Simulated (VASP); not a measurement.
**Pt: relaxation of cell and atoms with PBEsol**

Crystal: Pt.

```
Pt
1.0
     4.30069    0.00000    0.00000
    -2.15034    3.72450    0.00000
     0.00000    0.00000    4.92487
Pt
4
Direct
  0.00000 0.00000 0.25000
  0.00000 0.00000 0.75000
  0.33333 0.66667 0.75000
  0.66667 0.33333 0.25000
```

This isn't the form of Pt at room conditions, which is fcc.

```yaml
Program: VASP 6.6.1
Task: relaxation of cell and atoms
Functional: PBEsol
Potentials_or_basis: VASP PAW PBE potentials, release 64 (Pt)
Cutoff: 600 eV
k_mesh: 6 × 6 × 4
Occupations: gaussian, width 0.1 eV
Spin: no spin polarisation
Dipole_correction: no
Further_INCAR_settings: ALGO = Normal; EDIFF = 1e-06; IBRION = 2; EDIFFG = -0.04; NSW = 90; ISIF = 3
```

The relaxed volume is 19.82 Å³/atom, the relaxed cell is a = 4.298 Å, b = 4.298 Å, c = 4.955 Å, α = 90.00°, β = 90.00°, γ = 120.00° and the space group after relaxing (to 0.1 Å) is P6_3/mmc (No. 194). The energy gained by relaxing is 0.7 meV/atom, the ionic steps are 3 and the pressure after relaxing is -0.1 GPa. The band gap on the k mesh is zero (bands 20 and 21 overlap by 1.66 eV).

Stress tensor (GPa, compression positive):
```
-0.18  0.00  0.00
 0.00 -0.18  0.00
 0.00  0.00 -0.04
```

Step by step:
| step | energy change (eV) | largest force (eV/Å) | pressure (GPa) | volume (Å³) |
| --- | --- | --- | --- | --- |
| 1 | 0.0000 | 0.0000 | 0.51 | 78.89 |
| 2 | -0.0009 | 0.0000 | -0.64 | 79.60 |
| 3 | -0.0030 | 0.0000 | -0.14 | 79.27 |

Final structure:
```
Pt
1.0
     4.29795    0.00000    0.00000
    -2.14897    3.72213    0.00000
     0.00000    0.00000    4.95542
Pt
4
Direct
  0.00000 0.00000 0.25000
  0.00000 0.00000 0.75000
  0.33333 0.66667 0.75000
  0.66667 0.33333 0.25000
```

Levels at points of the mesh, in eV from the Fermi level:
```
           k point  band 16  band 17  band 18  band 19  band 20  band 21  band 22  band 23  band 24
(0.00, 0.00, 0.00)    -1.53    -0.51    -0.51    -0.21    -0.21     0.14     0.42     4.56     7.04
(0.50, 0.00, 0.00)    -0.48    -0.27    -0.09    -0.09     0.30     0.92     1.30     2.25     3.43
(0.00, 0.00, 0.50)    -2.23    -1.10    -1.10    -0.86    -0.86    -0.86    -0.86     8.02     8.02
(0.50, 0.00, 0.50)    -0.68    -0.55    -0.55    -0.13    -0.13    -0.11    -0.11     1.63     1.63
```

It took 58 s on 1 thread of Intel(R) Xeon(R) Platinum 8559C (Emerald Rapids) (shared host), peak memory 0.24 GiB.

Caveat: the PAW data sets were made with another functional, which shifts forces and pressure a little; spin-orbit coupling is left out, which moves the levels of the heavy elements.
